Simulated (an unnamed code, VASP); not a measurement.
**Two plane-wave programs on AlH4**

```
Al H
1.0
    -1.73293    1.73293    3.39311
     1.73293   -1.73293    3.39311
     1.73293    1.73293   -3.39311
Al H
1 4
Cartesian
  0.0000 0.0000 0.0000
  0.0000 0.0000 1.6083
  0.0000 0.0000 5.1779
  0.0000 1.7329 0.0000
  1.7329 0.0000 0.0000
```

Change from the starting cell: species swapped into the SnF4 type (I4/mmm, No. 139).

Alike in both runs: task relaxation of cell and atoms; functional PBE; k mesh 8 × 8 × 8; occupations gaussian, width 0.1 eV; no spin polarisation.

|  | VASP | unnamed code |
| --- | --- | --- |
| version | VASP 6.6.1 | unnamed code |
| potentials or method | VASP PAW PBE potentials, release 64 (Al, H_h) | scalar-relativistic, plane waves, PAW |
| plane-wave cutoff (eV) | 1230 | 420 |
| valence electrons in the cell | 7 | 7 |

|  | VASP | unnamed code | unnamed code less VASP |
| --- | --- | --- | --- |
| gap on the k mesh at the Fermi level, each at its own relaxed structure (eV) | none | none | - |
| relaxed volume (Å³/atom) | 8.68 | 10.27 | +1.587 |
| relaxed length of the cell vector where the two differ most in proportion (Å) | 4.288 | 4.919 | +0.6309 |

A gap of «none» marks a metal or a gap that the smearing closes. One of these differences is far larger than is usual between the two programs; its cause wasn't traced.

Cost of the runs:

- unnamed code: 28 s of wall time on 1 thread of an Intel Xeon at 2.7 GHz, started by `dft run input.yaml --threads 1 --pin off --max-ram 2560MiB --backend cpu --events-out ev --progress --plain --runs-dir out`.

Each run was timed once on a shared host, so it is rough. The unnamed code's time covers its whole relaxation, of 11 steps. The unnamed code was a development build.
